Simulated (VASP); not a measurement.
Sr, 3 atoms in the cell. It takes space group P6/mmm (No. 191, hexagonal). Conventional cell: a = 6.576 Å, b = 6.576 Å, c = 3.908 Å, α = 90.00°, β = 90.00°, γ = 120.00°. Within 5.1 Å of Sr (site symmetry 6/mmm) lie 14 Sr at 3.91 to 4.27 Å. Sr (site symmetry -6m2) has 11 Sr at 3.80 to 4.27 Å within 5.0 Å. This isn't the form of Sr at room conditions, which is fcc.

```yaml
Program: VASP 6.6.1
Task: single point
Functional: LDA
Potentials_or_basis: VASP PAW LDA potentials, release 64 (Sr_sv)
Cutoff: 520 eV
k_mesh: 6 × 6 × 8
Occupations: fermi-dirac, width 0.1 eV
Spin: no spin polarisation
Dipole_correction: no
Further_INCAR_settings: ALGO = Normal; EDIFF = 1e-07; NBANDS = 22
```

Potentials or basis: VASP PAW LDA potentials, release 64 (Sr_sv).

The run is started by

```bash
$ cat potpaw_LDA.64/Sr_sv/POTCAR > POTCAR
$ mpirun -np 1 vasp_std > vasp.out
```

Hardware: 1 thread of Intel(R) Xeon(R) 6975P-C (Granite Rapids), on a shared host.

**Question.** Estimate the wall time of this run.

**Answer.** Wall time 110 s on 1 thread of Intel(R) Xeon(R) 6975P-C (Granite Rapids), on a shared host, peak memory 0.25 GiB. Counts: scf iterations 13, k points 35.
